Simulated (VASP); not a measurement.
SiSeS, 3 atoms in the cell. The cell holds a slab with vacuum, 3 atoms: a = 3.372 Å, b = 3.372 Å, c = 19.763 Å, α = 90.00°, β = 90.00°, γ = 120.00°. 

| Item | Value |
| --- | --- |
| Program | VASP 6.6.1 |
| Task | single point |
| Functional | PBE |
| Dispersion | D3(BJ) |
| Potentials or basis | VASP PAW PBE potentials, release 64 (Si, S, Se) |
| Cutoff | 400 eV |
| k mesh | 9 × 9 × 1 |
| Occupations | gaussian, width 0.05 eV |
| Spin | no spin polarisation |
| Dipole correction | yes |
| Further INCAR settings | ALGO = Normal; EDIFF = 1e-06; NBANDS = 15; NELMDL = -8 |

Potentials or basis: VASP PAW PBE potentials, release 64 (Si, S, Se).

The run is started by

```sh
$ cat potpaw_PBE.64/Si/POTCAR potpaw_PBE.64/S/POTCAR potpaw_PBE.64/Se/POTCAR > POTCAR
$ mpirun -np 1 vasp_std > vasp.out
```

Hardware: 1 thread of Intel(R) Xeon(R) Platinum 8375C CPU @ 2.90GHz (Ice Lake), with other jobs on the host.

Question: Estimate the wall time of this run.

Answer: Run time: 39 s on 1 thread of Intel(R) Xeon(R) Platinum 8375C CPU @ 2.90GHz (Ice Lake), with other jobs on the host, peak memory 0.26 GiB. Counts: scf iterations 25, k points 12.
